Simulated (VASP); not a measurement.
Input of a VASP 6.6.1 run:

Contents of INCAR:

```
PREC = Accurate
ENCUT = 520
EDIFF = 1E-6
ISMEAR = -1
SIGMA = 0.1
LREAL = F
LASPH = T
NELM = 60
ALGO = Normal
ISIF = 2
LWAVE = F
LCHARG = F
GGA = RE
NBANDS = 32
```

KPOINTS

```
regular mesh
0
Gamma
  17 17 10
```

POSCAR

```
Lu
1.0
    3.6791501513      0.0000000000      0.0000000000
   -1.8395750756      3.1862374953      0.0000000000
    0.0000000000      0.0000000000      5.7661925806
Lu
2
Direct
    0.3333333333      0.6666666667      0.2500000000
    0.6666666667      0.3333333333      0.7500000000
```

Potentials or basis: VASP PAW PBE potentials, release 64 (Lu).

The run is started by

```bash
$ cat potpaw_PBE.64/Lu/POTCAR > POTCAR
$ mpirun -np 1 vasp_std > vasp.out
```

**Question.** Estimate the pressure.

**Answer.** -4.0 GPa.

**Question.** What does it give for the band gap on the k mesh?

**Answer.** Zero (bands 25 and 26 overlap by 1.60 eV).

Stress tensor (GPa, compression positive):
```
-4.10  0.00  0.00
 0.00 -4.10  0.00
 0.00  0.00 -3.81
```

Caveat: the cell stands under tension; the PAW data sets were made with another functional, which shifts forces and pressure a little; spin-orbit coupling is left out, which moves the levels of the heavy elements.

The revPBE single point behind this (2 atoms in its input) took 3.7 min of wall time on one MPI rank of Intel Xeon Platinum 8559C (Emerald Rapids). The host was shared, so the time is rough.
